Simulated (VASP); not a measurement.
Crystal: Zr2C.

```
Zr C
1.0
    -1.63534   -2.91145   -0.05884
    -0.08056    1.87783   -5.42820
     5.01108   -2.97210    0.01930
Zr C
4 2
Direct
  0.62315 0.22417 0.86665
  0.12874 0.25034 0.36946
  0.94405 0.77927 0.58773
  0.33940 0.75763 0.15022
  0.99244 0.01554 0.01373
  0.47222 0.97305 0.51221
```

* Program: VASP 6.6.1
* Task: relaxation of cell and atoms
* Functional: PBE
* Potentials or basis: VASP PAW PBE potentials, release 64 (Zr_sv, C)
* Cutoff: 600 eV
* k mesh: 6 × 6 × 4
* Occupations: gaussian, width 0.2 eV
* Spin: no spin polarisation

At the start: pressure 3.6 GPa; volume 17.68 Å³/atom.

Question: Where does the relaxation end?

Answer: Over 15 steps the energy falls by 301.1 meV/atom and the volume is 17.31 Å³/atom (-2.0 %); space group P1 (No. 1, to 0.1 Å) before, R-3m (No. 166, to 0.1 Å).

Step by step:
| step | energy change (eV) | largest force (eV/Å) | pressure (GPa) | volume (Å³) |
| --- | --- | --- | --- | --- |
| 1 | 0.0000 | 7.0344 | 3.59 | 106.05 |
| 2 | -1.1751 | 1.4609 | -10.35 | 112.13 |
| 3 | -1.3249 | 1.4091 | -7.76 | 109.98 |
| 4 | -1.5401 | 1.3975 | 10.41 | 98.50 |
| 5 | -1.6826 | 0.8789 | 2.36 | 102.61 |
| 6 | -1.7784 | 0.4844 | 0.23 | 103.60 |
| 7 | -1.7796 | 0.4873 | 0.38 | 103.51 |
| 8 | -1.8008 | 0.2205 | -0.68 | 104.12 |
| 9 | -1.8013 | 0.1973 | -0.87 | 104.24 |
| 10 | -1.8032 | 0.1288 | 1.02 | 103.19 |
| 11 | -1.8048 | 0.1033 | 0.25 | 103.61 |
| 12 | -1.8063 | 0.0518 | 0.10 | 103.73 |
| 13 | -1.8064 | 0.0559 | 0.03 | 103.78 |
| 14 | -1.8066 | 0.0266 | -0.07 | 103.85 |
| 15 | -1.8067 | 0.0227 | -0.12 | 103.88 |

Final structure:
```xyz
6
Lattice="-1.6703 -2.8908 -0.0018 -0.0038 1.9223 -5.3865 5.0023 -2.8864 -0.0006" Properties=species:S:1:pos:R:3 pbc="T T T"
Zr    3.3360   -3.8507   -1.2594
Zr    1.6671   -0.9624   -1.2579
Zr    1.6591   -2.8921   -4.1321
Zr   -0.0055   -0.0037   -4.1290
C     3.3286   -3.8544   -5.3876
C     1.6655   -2.8897   -0.0017
```

Time and hardware: the PBE cell relaxation behind this (6 atoms in its input) took 66 min of wall time on one MPI rank of Intel Xeon Platinum 8488C (Sapphire Rapids). Launch command: `mpirun -np 1 vasp_std > vasp.out`. The host was shared, so the time is rough.
